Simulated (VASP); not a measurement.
# Ga3Cl (Pm-3m) in VASP: notebook

Ga3Cl is run at these levels: PBE; tasks: single point, relaxation of cell and atoms.

Everything below comes from runs of VASP 6.6.1. Logs are shortened: lines on timing, memory, paths and dates and some standing lists are left out, and cuts for length are marked.

## Step 1: The cell of the first run

Symmetry: Pm-3m, No. 221, cubic system. The conventional cell has a = 4.475 Å, b = 4.475 Å, c = 4.475 Å, α = 90.00°, β = 90.00°, γ = 90.00°. Cl (site symmetry m-3m) has 12 Ga at 3.16 Å within 4.2 Å. Within 4.2 Å of Ga (site symmetry 4/mmm) lie 4 Cl at 3.16 Å and 8 Ga at 3.16 Å.

## Step 2: Single point, PBE

INCAR

```
PREC = Accurate ; ENCUT = 500
EDIFF = 1E-6 ; ISMEAR = -1
SIGMA = 0.1 ; LREAL = False
LASPH = True ; NELM = 120
ALGO = Normal ; ISIF = 2
LWAVE = False ; LCHARG = True
GGA = PE ; LELF = True
LVHAR = True ; NBANDS = 31
GGA_COMPAT = False
```

KPOINTS

```
Automatic mesh
0
Gamma
  5 5 5
```

POSCAR

```
Ga3Cl
1.0
    4.4745014251      0.0000000000      0.0000000000
    0.0000000000      4.4745014251      0.0000000000
    0.0000000000      0.0000000000      4.4745014251
Cl Ga
1 3
Direct
    0.0000000000      0.0000000000      0.0000000000
    0.0000000000      0.5000000000      0.5000000000
    0.5000000000      0.0000000000      0.5000000000
    0.5000000000      0.5000000000      0.0000000000
```

Potentials or basis: VASP PAW PBE potentials, release 64 (Cl, Ga_d).

Started as:

```bash
cat potpaw_PBE.64/Cl/POTCAR potpaw_PBE.64/Ga_d/POTCAR > POTCAR
mpirun -np 1 vasp_std > vasp.out
```

OUTCAR:

```text
PREC = Accurate
   ENCUT = 500
   EDIFF = 1E-6
   ISMEAR = -1
   LREAL = False
   LASPH = True
   NELM = 120
   ISIF = 2
   GGA = PE

 ion  position               nearest neighbor table
   1  0.000  0.000  0.000-
   2  0.000  0.500  0.500-
   3  0.500  0.000  0.500-
   4  0.500  0.500  0.000-

  LATTYP: Found a simple cubic cell.
 ALAT       =     4.4745014251

  Lattice vectors:

 A1 = (   4.4745014251,   0.0000000000,   0.0000000000)
 A2 = (   0.0000000000,   4.4745014251,   0.0000000000)
 A3 = (   0.0000000000,   0.0000000000,   4.4745014251)

Analysis of symmetry for initial positions (statically):
=====================================================================
 Subroutine PRICEL returns:
 Original cell was already a primitive cell.

 Routine SETGRP: Setting up the symmetry group for a
 simple cubic supercell.

 Subroutine GETGRP returns: Found 48 space group operations
 (whereof 48 operations were pure point group operations)
 out of a pool of 48 trial point group operations.

The static configuration has the point symmetry O_h .

Analysis of symmetry for dynamics (positions and initial velocities):
=====================================================================
 Subroutine PRICEL returns:
 Original cell was already a primitive cell.

 Routine SETGRP: Setting up the symmetry group for a
 simple cubic supercell.

 Subroutine GETGRP returns: Found 48 space group operations
 (whereof 48 operations were pure point group operations)
 out of a pool of 48 trial point group operations.

The dynamic configuration has the point symmetry O_h .

 Subroutine INISYM returns: Found 48 space group operations
 (whereof 48 operations are pure point group operations),
 and found     1 'primitive' translations

----------------------------------------------------------------------------------------

                                     Primitive cell

  volume of cell :      89.5847

  direct lattice vectors                    reciprocal lattice vectors
     4.474501425  0.000000000  0.000000000     0.223488587  0.000000000  0.000000000
     0.000000000  4.474501425  0.000000000     0.000000000  0.223488587  0.000000000
     0.000000000  0.000000000  4.474501425     0.000000000  0.000000000  0.223488587

  length of vectors
     4.474501425  4.474501425  4.474501425     0.223488587  0.223488587  0.223488587

  position of ions in fractional coordinates (direct lattice)
     0.000000000  0.000000000  0.000000000
     0.000000000  0.500000000  0.500000000
     0.500000000  0.000000000  0.500000000
     0.500000000  0.500000000  0.000000000

  ion indices of the primitive-cell ions
   primitive index   ion index
                 1           1
                 2           2
                 3           3
                 4           4

----------------------------------------------------------------------------------------

 KPOINTS: Automatic mesh

Automatic generation of k-mesh.
 Grid dimensions read from file:
 generate k-points for:    5    5    5

 Generating k-lattice:

  Cartesian coordinates                     Fractional coordinates (reciprocal lattice)
     0.044697717  0.000000000  0.000000000     0.200000000  0.000000000  0.000000000
     0.000000000  0.044697717  0.000000000     0.000000000  0.200000000  0.000000000
     0.000000000  0.000000000  0.044697717     0.000000000  0.000000000  0.200000000

  Length of vectors
     0.044697717  0.044697717  0.044697717

  Shift w.r.t. Gamma in fractional coordinates (k-lattice)
     0.000000000  0.000000000  0.000000000

 Subroutine IBZKPT returns following result:
 ===========================================

 Found     10 irreducible k-points:

 Following reciprocal coordinates:
            Coordinates               Weight
  0.000000  0.000000  0.000000      1.000000
  0.200000  0.000000  0.000000      6.000000
  0.400000  0.000000  0.000000      6.000000
  0.200000  0.200000  0.000000     12.000000
  0.400000  0.200000  0.000000     24.000000
  0.400000  0.400000  0.000000     12.000000
  0.200000  0.200000  0.200000      8.000000
  0.400000  0.200000  0.200000     24.000000
  0.400000  0.400000  0.200000     24.000000
  0.400000  0.400000  0.400000      8.000000
   k-points           NKPTS =     10   k-points in BZ     NKDIM =     10   number of bands    NBANDS=     31
   number of dos      NEDOS =    301   number of ions     NIONS =      4
   total plane-waves  NPLWV =  46656
   dimension x,y,z NGX =    36 NGY =   36 NGZ =   36
   dimension x,y,z NGXF=    72 NGYF=   72 NGZF=   72
   ions per type =               1   3
   NGX,Y,Z   is equivalent  to a cutoff of  13.38, 13.38, 13.38 a.u.
   NGXF,Y,Z  is equivalent  to a cutoff of  26.75, 26.75, 26.75 a.u.
 SYSTEM =  unknown system
   PREC   = accura    normal or accurate (medium, high low for compatibility)
   ISTART =      0    job   : 0-new  1-cont  2-samecut
   ICHARG =      2    charge: 1-file 2-atom 10-const
   ISPIN  =      1    spin polarized calculation?
   LNONCOLLINEAR =      F non collinear calculations
   LSORBIT =      F    spin-orbit coupling
   LASPH  =      T    aspherical Exc in radial PAW
   ENCUT  =  500.0 eV  36.75 Ry    6.06 a.u.   8.16  8.16  8.16*2*pi/ulx,y,z
   NELM   =    120;   NELMIN=  2; NELMDL= -5     # of ELM steps
   EDIFF  = 0.1E-05   stopping-criterion for ELM
   LREAL  =      F    real-space projection
   EDIFFG = 0.1E-04   stopping-criterion for IOM
   NSW    =      0    number of steps for IOM
   IBRION =     -1    ionic relax: 0-MD 1-quasi-New 2-CG
   NFREE  =      0    steps in history (QN), initial steepest desc. (CG)
   ISIF   =      2    stress and relaxation
   ISYM   =      2    0-nonsym 1-usesym 2-fastsym
   POTIM  = 0.5000    time-step for ionic-motion
   TEBEG  =    0.0;   TEEND  =   0.0 temperature during run
   PSTRESS=    0.0 pullay stress
   NELECT =      46.0000    total number of electrons
   NUPDOWN=      -1.0000    fix difference up-down
   EMIN   =  10.00;   EMAX   =-10.00  energy-range for DOS
   EFERMI =   0.00;   METHOD = LEGACY
   ISMEAR =    -1;   SIGMA  =   0.10  broadening in eV -4-tet -1-fermi 0-gaus
   EFERMI_NEDOS =   21; number of points for ismear=-14 and -15
   IALGO  =     38    algorithm
   IMIX   =      4    mixing-type and parameters
     AMIX     =   0.40;   BMIX     =  1.00
     AMIX_MAG =   1.60;   BMIX_MAG =  1.00
  volume/ion in A,a.u.               =      22.40       151.14
  Fermi-wavevector in a.u.,A,eV,Ry     =   1.310940  2.477317 23.382476  1.718563
  Thomas-Fermi vector in A             =   2.441436
   LORBIT       =      0    0 simple, 1 ext, 2 COOP (PROOUT), +10 PAW based schemes
   GGA     = PE    functional components
   LHFCALC =     F    Hartree Fock is set to
   AEXX    =    0.0000 exact exchange contribution
   IVDW    =     0    specifies the selected vdW correction
   LEPSILON=     F    determine dielectric tensor
   LRPA    =     F    only Hartree local field effects (RPA)
 non-spin polarized calculation
  energy-cutoff  :      500.00
  volume of cell :       89.58
 maximum number of plane-waves:      2301
 NGX is ok and might be reduce to    36

 number of electron      45.9999971 magnetization

 Free energy of the ion-electron system (eV)
  ---------------------------------------------------
  ext. energy  EPLUGINS =         0.00000000
  ---------------------------------------------------
  free energy    TOTEN  =       -10.76497185 eV

  energy without entropy =      -10.68110905  energy(sigma->0) =      -10.72304045

 E-fermi :   4.4485     XC(G=0):  -9.9252

 val. band max:        4.3938559736   @ k =   0.4000   0.4000   0.2000
 cond. band min:       4.5417517485   @ k =   0.4000   0.2000   0.0000
 fundamental gap:      0.1478957749
 Fermi energy:         4.4484548714

 k-point     1 :       0.0000    0.0000    0.0000
  band No.  band energies     occupation
      1     -11.8531      2.00000
      2     -10.7892      2.00000
      3     -10.7892      2.00000
      4     -10.7892      2.00000
      5     -10.7704      2.00000
      6     -10.7704      2.00000
[... 23 lines left out ...]
     30      11.4297      0.00000
     31      11.4611      0.00000

 k-point     2 :       0.2000    0.0000    0.0000
  band No.  band energies     occupation
      1     -11.8144      2.00000
      2     -10.7846      2.00000
      3     -10.7724      2.00000
      4     -10.7724      2.00000
      5     -10.7682      2.00000
      6     -10.7583      2.00000
[... 23 lines left out ...]
     30      11.0883      0.00000
     31      11.5771      0.00000

 k-point     3 :       0.4000    0.0000    0.0000
  band No.  band energies     occupation
      1     -11.7486      2.00000
      2     -10.7758      2.00000
      3     -10.7651      2.00000
      4     -10.7357      2.00000
      5     -10.7357      2.00000
      6     -10.7315      2.00000
[... 23 lines left out ...]
     30      10.6106      0.00000
     31      10.6106      0.00000

 k-point     4 :       0.2000    0.2000    0.0000
  band No.  band energies     occupation
      1     -11.7835      2.00000
      2     -10.7744      2.00000
      3     -10.7695      2.00000
      4     -10.7611      2.00000
      5     -10.7609      2.00000
      6     -10.7427      2.00000
[... 23 lines left out ...]
     30      10.4244      0.00000
     31      11.3638      0.00000

 k-point     5 :       0.4000    0.2000    0.0000
  band No.  band energies     occupation
      1     -11.7322      2.00000
      2     -10.7610      2.00000
      3     -10.7604      2.00000
      4     -10.7445      2.00000
      5     -10.7366      2.00000
      6     -10.7126      2.00000
[... 23 lines left out ...]
     30       9.2819      0.00000
     31      10.9975      0.00000

 k-point     6 :       0.4000    0.4000    0.0000
  band No.  band energies     occupation
      1     -11.7061      2.00000
      2     -10.7547      2.00000
      3     -10.7495      2.00000
      4     -10.7467      2.00000
      5     -10.7223      2.00000
      6     -10.7086      2.00000
[... 23 lines left out ...]
     30      10.5883      0.00000
     31      12.0960      0.00000

 k-point     7 :       0.2000    0.2000    0.2000
  band No.  band energies     occupation
      1     -11.7613      2.00000
      2     -10.7667      2.00000
      3     -10.7667      2.00000
      4     -10.7658      2.00000
      5     -10.7340      2.00000
      6     -10.7340      2.00000
[... 23 lines left out ...]
     30      11.4653      0.00000
     31      11.9560      0.00000

 k-point     8 :       0.4000    0.2000    0.2000
  band No.  band energies     occupation
      1     -11.7253      2.00000
      2     -10.7618      2.00000
      3     -10.7498      2.00000
      4     -10.7493      2.00000
      5     -10.7183      2.00000
      6     -10.7105      2.00000
[... 23 lines left out ...]
     30      10.8653      0.00000
     31      11.1381      0.00000

 k-point     9 :       0.4000    0.4000    0.2000
  band No.  band energies     occupation
      1     -11.7147      2.00000
      2     -10.7542      2.00000
      3     -10.7519      2.00000
      4     -10.7343      2.00000
      5     -10.7259      2.00000
      6     -10.7135      2.00000
[... 23 lines left out ...]
     30      10.9042      0.00000
     31      12.1874      0.00000

 k-point    10 :       0.4000    0.4000    0.4000
  band No.  band energies     occupation
      1     -11.7277      2.00000
      2     -10.7542      2.00000
      3     -10.7542      2.00000
      4     -10.7408      2.00000
      5     -10.7381      2.00000
      6     -10.7233      2.00000
[... 23 lines left out ...]
     30      12.3395      0.00000
     31      12.3395      0.00000

------------------------ aborting loop because EDIFF is reached ----------------------------------------

  FORCE on cell =-STRESS in cart. coord.  units (eV):
  Direction    XX          YY          ZZ          XY          YZ          ZX
  --------------------------------------------------------------------------------------
  -------------------------------------------------------------------------------------
  Total       -0.0020939     -0.0020939     -0.0020939      0.0000000      0.0000000     -0.0000000
  in kB       -0.0374478     -0.0374478     -0.0374478      0.0000000      0.0000000     -0.0000000
  external PRESSURE =      -0.0374478 kB  Pullay stress =       0.0000000 kB

 VOLUME and BASIS-vectors are now :
 -----------------------------------------------------------------------------
  energy-cutoff  :      500.00
  volume of cell :       89.58
      direct lattice vectors                 reciprocal lattice vectors
     4.474501425  0.000000000  0.000000000     0.223488587  0.000000000  0.000000000
     0.000000000  4.474501425  0.000000000     0.000000000  0.223488587  0.000000000
     0.000000000  0.000000000  4.474501425     0.000000000  0.000000000  0.223488587

 POSITION                                       TOTAL-FORCE (eV/Angst)
 -----------------------------------------------------------------------------------
      0.00000      0.00000      0.00000         0.000000      0.000000      0.000000
      0.00000      2.23725      2.23725         0.000000      0.000000      0.000000
      2.23725      0.00000      2.23725         0.000000      0.000000      0.000000
      2.23725      2.23725      0.00000         0.000000      0.000000      0.000000
 -----------------------------------------------------------------------------------
    total drift:                                0.000000      0.000000      0.000000

  FREE ENERGIE OF THE ION-ELECTRON SYSTEM (eV)
  ---------------------------------------------------
  free  energy   TOTEN  =       -10.7649718514 eV

  energy  without entropy=      -10.6811090535  energy(sigma->0) =      -10.72304045
```

It took 47 s on 1 thread of Intel Xeon (Emerald Rapids), shared host; peak memory 0.2 GiB.

Results:

```
Free energy            : -10.7650 eV
Pressure               : 0.0 GPa
Band gap on the k mesh : zero (bands 23 and 24 overlap by 0.42 eV)
```

Levels at points of the mesh, in eV from the Fermi level:
| k point | band 21 | band 22 | band 23 | band 24 | band 25 | band 26 |
| --- | --- | --- | --- | --- | --- | --- |
| (0.00, 0.00, 0.00) | -2.99 | -2.99 | 0.23 | 0.23 | 0.23 | 4.30 |

(Part 1 of 3 ends here.)

The gap in the log of VASP goes by the Fermi energy; the results here count the filled bands.